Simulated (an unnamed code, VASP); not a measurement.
ZrTi3C4 in VASP and in the unnamed code

The input INCAR:

```
SYSTEM = ZrTi3C4
  PREC = Accurate
  ENCUT = 520
  EDIFF = 1E-6
  ISMEAR = 0
  SIGMA = 0.2
  LREAL = .False.
  LASPH = .True.
  NELM = 60
  ALGO = Normal
  ISIF = 2
  LWAVE = .False.
  LCHARG = .True.
  GGA = PE
  LELF = .True.
  LVHAR = .True.
  NBANDS = 42
```

File KPOINTS:

```
regular mesh
0
Gamma
  8 4 4
  0 0 0
```

File POSCAR:

```
ZrTi3C4
1.0
    0.0000000000      0.0000000000      3.1431360000
    3.1366240000     -4.4337270000      0.0000000000
    3.1366240000      4.4337270000      0.0000000000
Zr Ti C
1 3 4
Direct
    0.0000000000      0.5000000000      0.5000000000
    0.0000000000      0.0000000000      0.0000000000
    0.5000000000      0.0000000000      0.5000000000
    0.5000000000      0.5000000000      0.0000000000
    0.0000000000      0.7555780000      0.2444220000
    0.0000000000      0.2444220000      0.7555780000
    0.5000000000      0.7613630000      0.7613630000
    0.5000000000      0.2386370000      0.2386370000
```

Input for the unnamed code:

```yaml
crystal:
  lattice:
    - [0.0, 0.0, 3.143136]
    - [3.136624, -4.433727, 0.0]
    - [3.136624, 4.433727, 0.0]
  atoms:
    - { symbol: Zr, position: [0.0, 0.5, 0.5] }
    - { symbol: Ti, position: [0.0, 0.0, 0.0] }
    - { symbol: Ti, position: [0.5, 0.0, 0.5] }
    - { symbol: Ti, position: [0.5, 0.5, 0.0] }
    - { symbol: C, position: [0.0, 0.755578, 0.244422] }
    - { symbol: C, position: [0.0, 0.244422, 0.755578] }
    - { symbol: C, position: [0.5, 0.761363, 0.761363] }
    - { symbol: C, position: [0.5, 0.238637, 0.238637] }
basis:
  ecutwfc: 420
kpoints:
  mp_grid: { grid: [8, 4, 4] }
hamiltonian:
  xc: pbe
scf:
  occupations: { method: gaussian, width: 0.2 }
  lower_state_search: "off"
output:
  forces: true
  stress: true
  eigenvalues: true
```

Alike in both runs: task single point; functional PBE; k mesh 8 × 4 × 4; occupations gaussian, width 0.2 eV; no spin polarisation.

|  | VASP | unnamed code |
| --- | --- | --- |
| version | VASP 6.6.1 | unnamed code |
| potentials or method | VASP PAW PBE potentials, release 64 (Zr_sv, Ti_sv, C) | scalar-relativistic, plane waves, PAW |
| plane-wave cutoff (eV) | 520 | 420 |
| valence electrons in the cell | 64 | 64 |

The unnamed code gave:

```
gap on the k mesh at the Fermi level (eV)                     : none
pressure (GPa)                                                : -0.1
traceless stress, the component that is largest in VASP (GPa) : 0.11
rms of the force components (eV/Å)                            : 0.003
```

Problem. What did VASP give for the same quantities?

Solution. gap on the k mesh at the Fermi level (eV): none; pressure (GPa): 0.1; traceless stress, the component that is largest in VASP (GPa): 0.10; rms of the force components (eV/Å): 0.002.

Atom by atom the forces differ by 0.002 eV/Å (rms over components). A gap of «none» marks a metal or a gap that the smearing closes.

Cost of the runs:

|  | VASP | unnamed code |
| --- | --- | --- |
| wall time | not given | 2.2 s |
| run on | 1 core | 4 threads |
| processor | Intel Xeon 8259CL | Intel Xeon Platinum 8259CL (Skylake/Cascade Lake) |
| launch command | `mpirun -np 1 vasp_std > vasp.out` | `dft run input.yaml --threads 4 --pin off --max-ram 8192MiB --backend cpu --events-out ev --progress --plain --runs-dir out` |

Each time is that of a single run on a shared host, so it is rough. A time includes anything else that the run computed. The unnamed code was a development build. These times show the scale of the cost.
